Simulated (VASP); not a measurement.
Wanted: the native input for a VASP 6.6.1 run.

- Task: single point
- Functional: PBE
- Potentials or basis: VASP PAW PBE potentials, release 64 (Cu, F)
- Cutoff: 520 eV
- k mesh: 2 × 2 × 1
- Occupations: fermi-dirac, width 0.15 eV
- Spin: no spin polarisation
- Dipole correction: no
- Further INCAR settings: LREAL = Auto; ALGO = Normal; EDIFF = 1e-07; NBANDS = 158

The structure of Cu12F lies in POSCAR:

```
Cu12F
1.0
    5.1053110000      0.0000000000      0.0000000000
    0.0000000000      7.6579660000      0.0000000000
    0.0000000000      0.0000000000     20.4150000000
Cu F
24 2
Direct
    0.2499945645      0.1666630539      0.0489835905
    0.7500032809      0.1666630539      0.0489835905
    0.2499945645      0.5000022199      0.0489835905
    0.7500032809      0.5000022199      0.0489835905
    0.2499945645      0.8333283277      0.0489835905
    0.7500032809      0.8333283277      0.0489835905
    0.0010773095     -0.0005876234      0.1396277247
    0.4973056490      0.0005484485      0.1385696792
    0.0015865831      0.3305055154      0.1381974039
    0.4935840344      0.3296175512      0.1366985060
   -0.0008618476      0.6685979018      0.1394366887
    0.4968159628      0.6676054712      0.1367229978
    0.2341874961      0.1579531693      0.2267695322
    0.7540382946      0.1603036629      0.2309968161
    0.2574377937      0.4975080850      0.2328337007
    0.7062645155      0.4731935347      0.2172373255
    0.2402008418      0.8337331349      0.2290129807
    0.7239911535      0.8524065006      0.2267401421
    0.0092256867     -0.0185819577      0.3279010531
    0.5174219553      0.0044528795      0.3185598824
   -0.0026051302      0.3156712892      0.3178594171
    0.4696873511      0.3019731349      0.3145775165
   -0.0504768466      0.6540770748      0.3047024247
    0.4138043696      0.7182063749      0.3300367377
    0.3629553616      1.0168888188      0.3920156747
    1.1299801325      0.3901297028      0.4105755572
```

One way to write it, as run:

INCAR

```
PREC = Accurate
ENCUT = 520
EDIFF = 1E-7
ISMEAR = -1
SIGMA = 0.15
LREAL = Auto
LASPH = True
NELM = 60
ALGO = Normal
ISIF = 2
LWAVE = False
LCHARG = True
GGA = PE
LELF = True
LVHAR = True
NBANDS = 158
```

KPOINTS

```
regular mesh
0
Gamma
  2 2 1
```

Potentials or basis: VASP PAW PBE potentials, release 64 (Cu, F).

Launch:

```console
$ cat potpaw_PBE.64/Cu/POTCAR potpaw_PBE.64/F/POTCAR > POTCAR
$ mpirun -np 1 vasp_std > vasp.out
```

It gave:

```yaml
Largest_force: 4.117 eV/Å
Band_gap_on_the_k_mesh: zero (bands 139 and 140 overlap by 0.62 eV)
```

Caveat: the k points lie up to 0.62 Å⁻¹ apart, too coarse for converged energies and pressures of a metal; there is no dipole correction, which matters where the two faces differ.

Wall time 76 min on 1 thread of Intel Xeon 8259CL, on a shared host, peak memory 0.94 GiB.
